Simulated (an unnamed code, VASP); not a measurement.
**One calculation of AlSi2N, two programs**

```
Al Si N
1.0
     3.49264    0.00000    0.00000
    -1.74632    3.02472    0.00000
     0.00000    0.00000    5.82475
Al Si N
1 2 1
Direct
  0.33333 0.66667 0.66100
  0.33333 0.66667 0.08913
  0.00000 0.00000 0.26457
  0.00000 0.00000 0.57774
```

Alike in both runs: functional PBE; k mesh 6 × 6 × 5; occupations gaussian, width 0.2 eV; no spin polarisation.

The unnamed code relaxed the structure, and its values are those at the end. VASP's run is a single point on that final structure, the one shown.

```csv
,VASP,unnamed code
version,VASP 6.6.1,unnamed code
potentials or method,"VASP PAW PBE potentials, release 64 (Al, Si, N)","scalar-relativistic, plane waves, PAW"
plane-wave cutoff (eV),600,420
valence electrons in the cell,16,16
```

```tsv
	VASP	unnamed code	unnamed code less VASP
gap on the k mesh at the Fermi level (eV)	none	none	-
pressure (GPa)	0.1	0.3	+0.16
rms of the force components (eV/Å)	0.011	0.012	+0.0005
```

A gap of «none» marks a metal or a gap that the smearing closes.

How long it took:

- unnamed code: 137 s of wall time on 1 thread of an Intel Xeon at 2.5 GHz (Skylake/Cascade Lake), started by `dft run input.yaml --threads 1 --pin off --max-ram 2560MiB --backend cpu --events-out ev --progress --plain --runs-dir out`.

Each run was timed once on a shared host, so it is rough. The unnamed code's time covers its whole relaxation, of 14 steps. The unnamed code was a development build.
